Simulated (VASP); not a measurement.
Input of a VASP 6.6.1 run:

INCAR

```
  PREC = Accurate
  ENCUT = 400
  EDIFF = 1E-6
  ISMEAR = 0
  SIGMA = 0.02
  LREAL = F
  LASPH = T
  NELM = 120
  ALGO = Normal
  ISIF = 2
  LWAVE = F
  LCHARG = F
  LDIPOL = T
  IDIPOL = 3
  DIPOL = 0.5 0.5 0.500
  GGA = PE
  IVDW = 12
  NBANDS = 18
  GGA_COMPAT = F
  NELMDL = -8
```

The input KPOINTS:

```
regular mesh
0
Gamma
  9 9 1
```

File POSCAR:

```
PtS2
1.0
    3.6830000000      0.0000000000      0.0000000000
   -1.8415000000      3.1895715621      0.0000000000
    0.0000000000      0.0000000000     32.0000000000
Pt S
1 2
Direct
    0.0000000000      0.0000000000      0.5000000000
    0.3333333333      0.6666666667      0.5377968750
    0.6666666667      0.3333333333      0.4622031250
```

Potentials or basis: VASP PAW PBE potentials, release 64 (Pt, S).

Command:

```bash
$ cat potpaw_PBE.64/Pt/POTCAR potpaw_PBE.64/S/POTCAR > POTCAR
$ mpirun -np 1 vasp_std > vasp.out
```

Task: Estimate the dispersion energy per atom.

Result: -0.255 eV.

Task: What does it give for the band gap on the k mesh?

Result: 1.67 eV (least direct gap 1.69 eV).

Task: Estimate the largest force.

Result: 0.532 eV/Å.

Forces on the atoms (eV/Å):
```
Pt   0.000  0.000  0.000
S    0.000  0.000 -0.532
S    0.000  0.000  0.532
```

Caveat: spin-orbit coupling is left out, which moves the levels of the heavy elements.

Cost: the PBE+D3(BJ) single point behind this (3 atoms in its input) took 49 s of wall time on one MPI rank of Intel Xeon (Emerald Rapids). The host was shared, so the time is rough.
